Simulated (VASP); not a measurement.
# Re (Pm-3m) in VASP: a series of runs

Re is run at these levels: PBE, LDA; tasks: single point.

Program: VASP 6.6.1. These are calculated values, not measurements. Logs are shortened: lines on timing, memory, paths and dates and some standing lists are left out, and cuts for length are marked.

### Step 1. The cell of the first run

Symmetry: Pm-3m, No. 221, cubic system. Conventional cell: a = 2.580 Å, b = 2.580 Å, c = 2.580 Å, α = 90.00°, β = 90.00°, γ = 90.00°. Within 3.4 Å of Re (site symmetry m-3m) lie 6 Re at 2.58 Å.

This isn't the form of Re at room conditions, which is hcp.

### Step 2. Single point, PBE

The input, INCAR:

```
SYSTEM = Re
PREC = Accurate
ENCUT = 520
EDIFF = 1E-6
ISMEAR = -1
SIGMA = 0.08
LREAL = .False.
LASPH = .True.
NELM = 60
ALGO = Normal
ISIF = 2
LWAVE = .False.
LCHARG = .False.
GGA = PE
NBANDS = 10
```

The input, KPOINTS:

```
regular mesh
0
Gamma
  12 12 12
  0 0 0
```

The input, POSCAR:

```
Re
1.0
    2.5803325610      0.0000000000      0.0000000000
    0.0000000000      2.5803325610      0.0000000000
    0.0000000000      0.0000000000      2.5803325610
Re
1
Direct
    0.0000000000      0.0000000000      0.0000000000
```

Potentials or basis: VASP PAW PBE potentials, release 64 (Re).

On the command line:

```bash
$ cat potpaw_PBE.64/Re/POTCAR > POTCAR
$ mpirun -np 1 vasp_std > vasp.out
```

OUTCAR:

```text
SYSTEM = Re
   PREC = Accurate
   ENCUT = 520
   EDIFF = 1E-6
   ISMEAR = -1
   LREAL = .False.
   LASPH = .True.
   NELM = 60
   ISIF = 2
   GGA = PE

 ion  position               nearest neighbor table
   1  0.000  0.000  0.000-

  LATTYP: Found a simple cubic cell.
 ALAT       =     2.5803325610

  Lattice vectors:

 A1 = (   2.5803325610,   0.0000000000,   0.0000000000)
 A2 = (   0.0000000000,   2.5803325610,   0.0000000000)
 A3 = (   0.0000000000,   0.0000000000,   2.5803325610)

Analysis of symmetry for initial positions (statically):
=====================================================================
 Subroutine PRICEL returns:
 Original cell was already a primitive cell.

 Routine SETGRP: Setting up the symmetry group for a
 simple cubic supercell.

 Subroutine GETGRP returns: Found 48 space group operations
 (whereof 48 operations were pure point group operations)
 out of a pool of 48 trial point group operations.

The static configuration has the point symmetry O_h .

Analysis of symmetry for dynamics (positions and initial velocities):
=====================================================================
 Subroutine PRICEL returns:
 Original cell was already a primitive cell.

 Routine SETGRP: Setting up the symmetry group for a
 simple cubic supercell.

 Subroutine GETGRP returns: Found 48 space group operations
 (whereof 48 operations were pure point group operations)
 out of a pool of 48 trial point group operations.

The dynamic configuration has the point symmetry O_h .

 Subroutine INISYM returns: Found 48 space group operations
 (whereof 48 operations are pure point group operations),
 and found     1 'primitive' translations

----------------------------------------------------------------------------------------

                                     Primitive cell

  volume of cell :      17.1802

  direct lattice vectors                    reciprocal lattice vectors
     2.580332561  0.000000000  0.000000000     0.387546945  0.000000000  0.000000000
     0.000000000  2.580332561  0.000000000     0.000000000  0.387546945  0.000000000
     0.000000000  0.000000000  2.580332561     0.000000000  0.000000000  0.387546945

  length of vectors
     2.580332561  2.580332561  2.580332561     0.387546945  0.387546945  0.387546945

  position of ions in fractional coordinates (direct lattice)
     0.000000000  0.000000000  0.000000000

  ion indices of the primitive-cell ions
   primitive index   ion index
                 1           1

----------------------------------------------------------------------------------------

 KPOINTS: regular mesh

Automatic generation of k-mesh.
 Grid dimensions read from file:
 generate k-points for:   12   12   12

 Generating k-lattice:

  Cartesian coordinates                     Fractional coordinates (reciprocal lattice)
     0.032295579  0.000000000  0.000000000     0.083333333  0.000000000  0.000000000
     0.000000000  0.032295579  0.000000000     0.000000000  0.083333333  0.000000000
     0.000000000  0.000000000  0.032295579     0.000000000  0.000000000  0.083333333

  Length of vectors
     0.032295579  0.032295579  0.032295579

  Shift w.r.t. Gamma in fractional coordinates (k-lattice)
     0.000000000  0.000000000  0.000000000

 Subroutine IBZKPT returns following result:
 ===========================================

 Found     84 irreducible k-points:

 Following reciprocal coordinates:
            Coordinates               Weight
  0.000000  0.000000  0.000000      1.000000
  0.083333  0.000000  0.000000      6.000000
  0.166667  0.000000  0.000000      6.000000
  0.250000  0.000000  0.000000      6.000000
  0.333333  0.000000  0.000000      6.000000
  0.416667  0.000000  0.000000      6.000000
[... 16 lines left out ...]
  0.333333  0.333333  0.000000     12.000000
  0.416667  0.333333  0.000000     24.000000
 [... further k-points ...]
   k-points           NKPTS =     84   k-points in BZ     NKDIM =     84   number of bands    NBANDS=     10
   number of dos      NEDOS =    301   number of ions     NIONS =      1
   total plane-waves  NPLWV =   8000
   dimension x,y,z NGX =    20 NGY =   20 NGZ =   20
   dimension x,y,z NGXF=    40 NGYF=   40 NGZF=   40
   ions per type =               1
   NGX,Y,Z   is equivalent  to a cutoff of  12.89, 12.89, 12.89 a.u.
   NGXF,Y,Z  is equivalent  to a cutoff of  25.77, 25.77, 25.77 a.u.
 SYSTEM =  Re
   PREC   = accura    normal or accurate (medium, high low for compatibility)
   ISTART =      0    job   : 0-new  1-cont  2-samecut
   ICHARG =      2    charge: 1-file 2-atom 10-const
   ISPIN  =      1    spin polarized calculation?
   LNONCOLLINEAR =      F non collinear calculations
   LSORBIT =      F    spin-orbit coupling
   LASPH  =      T    aspherical Exc in radial PAW
   ENCUT  =  520.0 eV  38.22 Ry    6.18 a.u.   4.80  4.80  4.80*2*pi/ulx,y,z
   NELM   =     60;   NELMIN=  2; NELMDL= -5     # of ELM steps
   EDIFF  = 0.1E-05   stopping-criterion for ELM
   LREAL  =      F    real-space projection
   EDIFFG = 0.1E-04   stopping-criterion for IOM
   NSW    =      0    number of steps for IOM
   IBRION =     -1    ionic relax: 0-MD 1-quasi-New 2-CG
   NFREE  =      0    steps in history (QN), initial steepest desc. (CG)
   ISIF   =      2    stress and relaxation
   ISYM   =      2    0-nonsym 1-usesym 2-fastsym
   POTIM  = 0.5000    time-step for ionic-motion
   TEBEG  =    0.0;   TEEND  =   0.0 temperature during run
   PSTRESS=    0.0 pullay stress
   NELECT =       7.0000    total number of electrons
   NUPDOWN=      -1.0000    fix difference up-down
   EMIN   =  10.00;   EMAX   =-10.00  energy-range for DOS
   EFERMI =   0.00;   METHOD = LEGACY
   ISMEAR =    -1;   SIGMA  =   0.08  broadening in eV -4-tet -1-fermi 0-gaus
   EFERMI_NEDOS =   21; number of points for ismear=-14 and -15
   IALGO  =     38    algorithm
   IMIX   =      4    mixing-type and parameters
     AMIX     =   0.40;   BMIX     =  1.00
     AMIX_MAG =   1.60;   BMIX_MAG =  1.00
  volume/ion in A,a.u.               =      17.18       115.94
  Fermi-wavevector in a.u.,A,eV,Ry     =   1.213664  2.293493 20.041116  1.472980
  Thomas-Fermi vector in A             =   2.349109
   LORBIT       =      0    0 simple, 1 ext, 2 COOP (PROOUT), +10 PAW based schemes
   GGA     = PE    functional components
   LHFCALC =     F    Hartree Fock is set to
   AEXX    =    0.0000 exact exchange contribution
   IVDW    =     0    specifies the selected vdW correction
   LEPSILON=     F    determine dielectric tensor
   LRPA    =     F    only Hartree local field effects (RPA)
 non-spin polarized calculation
  energy-cutoff  :      520.00
  volume of cell :       17.18
 maximum number of plane-waves:       480
 NGX is ok and might be reduce to    20
   NGX =  9   NGY =  9   NGZ =  9

 number of electron       7.0000001 magnetization

 Free energy of the ion-electron system (eV)
  ---------------------------------------------------
  ext. energy  EPLUGINS =         0.00000000
  ---------------------------------------------------
  free energy    TOTEN  =       -11.06430050 eV

  energy without entropy =      -11.03644491  energy(sigma->0) =      -11.05037270

 E-fermi :   6.5962     XC(G=0): -12.7280

 val. band max:        6.5740733527   @ k =   0.4167   0.4167   0.0833
 cond. band min:       6.6057571232   @ k =   0.5000   0.4167   0.0833
 fundamental gap:      0.0316837705
 Fermi energy:         6.5962328488

 k-point     1 :       0.0000    0.0000    0.0000
  band No.  band energies     occupation
      1      -2.5565      2.00000
      2       1.3131      2.00000
      3       1.3131      2.00000
      4      10.0795      0.00000
      5      10.0795      0.00000
      6      10.0795      0.00000
      7      21.8962      0.00000
      8      21.8962      0.00000
      9      21.8962      0.00000
     10      27.8465      0.00000

 k-point     2 :       0.0833    0.0000    0.0000
  band No.  band energies     occupation
      1      -2.3303      2.00000
      2       1.3687      2.00000
      3       1.5534      2.00000
      4       9.7491      0.00000
      5       9.7491      0.00000
      6      10.1037      0.00000
      7      20.6566      0.00000
      8      22.3684      0.00000
      9      22.3684      0.00000
     10      28.7434      0.00000

 k-point     3 :       0.1667    0.0000    0.0000
  band No.  band energies     occupation
      1      -1.7258      2.00000
      2       1.5242      2.00000
      3       2.2692      2.00000
      4       8.9478      0.00000
      5       8.9478      0.00000
      6      10.1705      0.00000
      7      18.4618      0.00000
      8      23.5732      0.00000
      9      23.5732      0.00000
     10      26.7821      0.00000

 k-point     4 :       0.2500    0.0000    0.0000
  band No.  band energies     occupation
      1      -0.9179      2.00000
      2       1.7461      2.00000
      3       3.3775      2.00000
      4       8.0198      0.00000
      5       8.0198      0.00000
      6      10.2630      0.00000
      7      16.4863      0.00000
      8      24.6866      0.00000
      9      25.1147      0.00000
     10      25.1147      0.00000

 k-point     5 :       0.3333    0.0000    0.0000
  band No.  band energies     occupation
      1      -0.0908      2.00000
      2       1.9804      2.00000
      3       4.5696      2.00000
      4       7.2198      0.00082
      5       7.2198      0.00082
      6      10.3571      0.00000
      7      15.1917      0.00000
      8      23.0765      0.00000
      9      26.6723      0.00000
     10      26.6737      0.00000

 k-point     6 :       0.4167    0.0000    0.0000
  band No.  band energies     occupation
      1       0.5698      2.00000
      2       2.1607      2.00000
      3       5.3651      2.00000
      4       6.6927      0.46084
      5       6.6927      0.46081
      6      10.4272      0.00000
      7      14.7951      0.00000
      8      22.0595      0.00000
      9      27.1538      0.00000
     10      27.9565      0.00000
[... 183 lines left out ...]
 k-point    21 :       0.4167    0.2500    0.0000
  band No.  band energies     occupation
      1       1.6590      2.00000
      2       2.3944      2.00000
      3       5.0534      2.00000
      4       7.0248      0.00939
      5       8.5941      0.00000
      6       8.7435      0.00000
      7      15.3116      0.00000
      8      21.6743      0.00000
      9      24.1426      0.00000
     10      27.0304      0.00000

 k-point    22 :       0.5000    0.2500    0.0000
  band No.  band energies     occupation
      1       2.0526      2.00000
      2       2.0551      2.00000
      3       5.0396      2.00000
      4       6.8497      0.08078
      5       8.6320      0.00000
      6       9.5880      0.00000
      7      14.6986      0.00000
      8      22.9605      0.00000
      9      23.3192      0.00000
     10      25.5625      0.00000

 k-point    23 :       0.3333    0.3333    0.0000
  band No.  band energies     occupation
      1       1.3828      2.00000
      2       2.3394      2.00000
      3       6.8117      0.12680
      4       7.4546      0.00004
      5       7.5903      0.00001
      6       7.8375      0.00000
      7      16.4201      0.00000
      8      19.7022      0.00000
      9      24.5734      0.00000
     10      29.7552      0.00000

 k-point    24 :       0.4167    0.3333    0.0000
  band No.  band energies     occupation
      1       1.2337      2.00000
      2       2.3565      2.00000
      3       7.1994      0.00106
      4       7.2207      0.00081
      5       7.8484      0.00000
      6       9.2995      0.00000
      7      15.1767      0.00000
      8      20.4578      0.00000
      9      23.5421      0.00000
     10      27.6751      0.00000

 [... further k-points ...]

------------------------ aborting loop because EDIFF is reached ----------------------------------------

  FORCE on cell =-STRESS in cart. coord.  units (eV):
  Direction    XX          YY          ZZ          XY          YZ          ZX
  --------------------------------------------------------------------------------------
  -------------------------------------------------------------------------------------
  Total       -0.1102432     -0.1102432     -0.1102432     -0.0000000     -0.0000000     -0.0000000
  in kB      -10.2810021    -10.2810021    -10.2810021     -0.0000000     -0.0000000     -0.0000000
  external PRESSURE =     -10.2810021 kB  Pullay stress =       0.0000000 kB

 VOLUME and BASIS-vectors are now :
 -----------------------------------------------------------------------------
  energy-cutoff  :      520.00
  volume of cell :       17.18
      direct lattice vectors                 reciprocal lattice vectors
     2.580332561  0.000000000  0.000000000     0.387546945  0.000000000  0.000000000
     0.000000000  2.580332561  0.000000000     0.000000000  0.387546945  0.000000000
     0.000000000  0.000000000  2.580332561     0.000000000  0.000000000  0.387546945

 POSITION                                       TOTAL-FORCE (eV/Angst)
 -----------------------------------------------------------------------------------
      0.00000      0.00000      0.00000         0.000000      0.000000      0.000000
 -----------------------------------------------------------------------------------
    total drift:                               -0.000000      0.000000      0.000000

  FREE ENERGIE OF THE ION-ELECTRON SYSTEM (eV)
  ---------------------------------------------------
  free  energy   TOTEN  =       -11.0643004968 eV

  energy  without entropy=      -11.0364449129  energy(sigma->0) =      -11.05037270
```

It took 11 s on 1 thread of Intel Xeon 8259CL, shared host; peak memory 0.13 GiB.

Results:

```
Free energy            : -11.0643 eV
Pressure               : -1.0 GPa
Band gap on the k mesh : zero (an odd number of electrons rules out a gap without spin polarisation)
```

Caveat: spin-orbit coupling is left out, which moves the levels of the heavy elements.

### Step 3. Single point, LDA

The input, INCAR:

```
PREC = Accurate
ENCUT = 520
EDIFF = 1E-7
ISMEAR = -1
SIGMA = 0.08
LREAL = False
LASPH = True
NELM = 80
ALGO = Normal
ISIF = 2
LWAVE = False
LCHARG = False
GGA = CA
NBANDS = 10
```

The input, KPOINTS:

```
Automatic mesh
0
Gamma
  12 12 12
```

POSCAR is that of step 2.

Potentials or basis: VASP PAW LDA potentials, release 64 (Re).

On the command line:

```bash
$ cat potpaw_LDA.64/Re/POTCAR > POTCAR
$ mpirun -np 1 vasp_std > vasp.out
```

OUTCAR:

```text
PREC = Accurate
   ENCUT = 520
   EDIFF = 1E-7
   ISMEAR = -1
   LREAL = False
   LASPH = True
   NELM = 80
   ISIF = 2
   GGA = CA

 ion  position               nearest neighbor table
   1  0.000  0.000  0.000-

  LATTYP: Found a simple cubic cell.
 ALAT       =     2.5803325610

  Lattice vectors:

 A1 = (   2.5803325610,   0.0000000000,   0.0000000000)
 A2 = (   0.0000000000,   2.5803325610,   0.0000000000)
[... 489 lines left out ...]
      8      20.4174      0.00000
      9      23.5544      0.00000
     10      27.6265      0.00000

 [... further k-points ...]

------------------------ aborting loop because EDIFF is reached ----------------------------------------

  FORCE on cell =-STRESS in cart. coord.  units (eV):
  Direction    XX          YY          ZZ          XY          YZ          ZX
  --------------------------------------------------------------------------------------
  -------------------------------------------------------------------------------------
  Total       -1.3627451     -1.3627451     -1.3627451     -0.0000000     -0.0000000     -0.0000000
  in kB     -127.0861291   -127.0861291   -127.0861291     -0.0000000     -0.0000000     -0.0000000
  external PRESSURE =    -127.0861291 kB  Pullay stress =       0.0000000 kB

 VOLUME and BASIS-vectors are now :
 -----------------------------------------------------------------------------
  energy-cutoff  :      520.00
  volume of cell :       17.18
      direct lattice vectors                 reciprocal lattice vectors
     2.580332561  0.000000000  0.000000000     0.387546945  0.000000000  0.000000000
     0.000000000  2.580332561  0.000000000     0.000000000  0.387546945  0.000000000
     0.000000000  0.000000000  2.580332561     0.000000000  0.000000000  0.387546945

 POSITION                                       TOTAL-FORCE (eV/Angst)
 -----------------------------------------------------------------------------------
      0.00000      0.00000      0.00000         0.000000      0.000000      0.000000
 -----------------------------------------------------------------------------------
    total drift:                                0.000000      0.000000      0.000000

  FREE ENERGIE OF THE ION-ELECTRON SYSTEM (eV)
  ---------------------------------------------------
  free  energy   TOTEN  =       -12.3246806593 eV

  energy  without entropy=      -12.2963128244  energy(sigma->0) =      -12.31049674
```

OSZICAR:

```text
N       E                     dE             d eps       ncg     rms          rms(c)
DAV:   1     0.117123444876E+02    0.11712E+02   -0.32191E+03  2210   0.615E+02
DAV:   2    -0.117069469000E+02   -0.23419E+02   -0.20386E+02  2200   0.132E+02
DAV:   3    -0.128523084957E+02   -0.11454E+01   -0.10794E+01  2674   0.421E+01
DAV:   4    -0.128564719427E+02   -0.41634E-02   -0.41597E-02  2574   0.152E+00
DAV:   5    -0.128564906139E+02   -0.18671E-04   -0.18669E-04  2354   0.641E-02    0.245E+01
DAV:   6    -0.124409103873E+02    0.41558E+00   -0.48921E-01  2678   0.922E+00    0.105E+01
DAV:   7    -0.123293024925E+02    0.11161E+00   -0.27030E-01  2676   0.663E+00    0.475E-01
DAV:   8    -0.123247693049E+02    0.45332E-02   -0.27726E-03  2118   0.402E-01    0.612E-02
DAV:   9    -0.123246746459E+02    0.94659E-04   -0.16184E-04  2452   0.126E-01    0.302E-02
DAV:  10    -0.123246805732E+02   -0.59273E-05   -0.48609E-06  2146   0.197E-02    0.388E-03
DAV:  11    -0.123246806593E+02   -0.86086E-07   -0.50447E-08  1600   0.344E-03
   1 F= -.12324681E+02 E0= -.12310497E+02  d E =-.283678E-01
```

stdout:

```text
POSCAR found type information on POSCAR Re
 POSCAR found :  1 types and       1 ions
 scaLAPACK will be used
 LDA part: xc-table for (Slater(with rela. corr.)+CA(PZ))
 , standard interpolation
 POSCAR, INCAR and KPOINTS ok, starting setup
 FFT: planning ... GRIDC
 FFT: planning ... GRID_SOFT
 FFT: planning ... GRID
 WAVECAR not read
 entering main loop
```

Wall time 11 s (1 thread of Intel Xeon 8259CL, shared host); peak memory 0.13 GiB.

Results:

```
Free energy            : -12.3247 eV
Pressure               : -12.7 GPa
Band gap on the k mesh : zero (an odd number of electrons rules out a gap without spin polarisation)
```

Caveat: the cell stands under tension; spin-orbit coupling is left out, which moves the levels of the heavy elements.
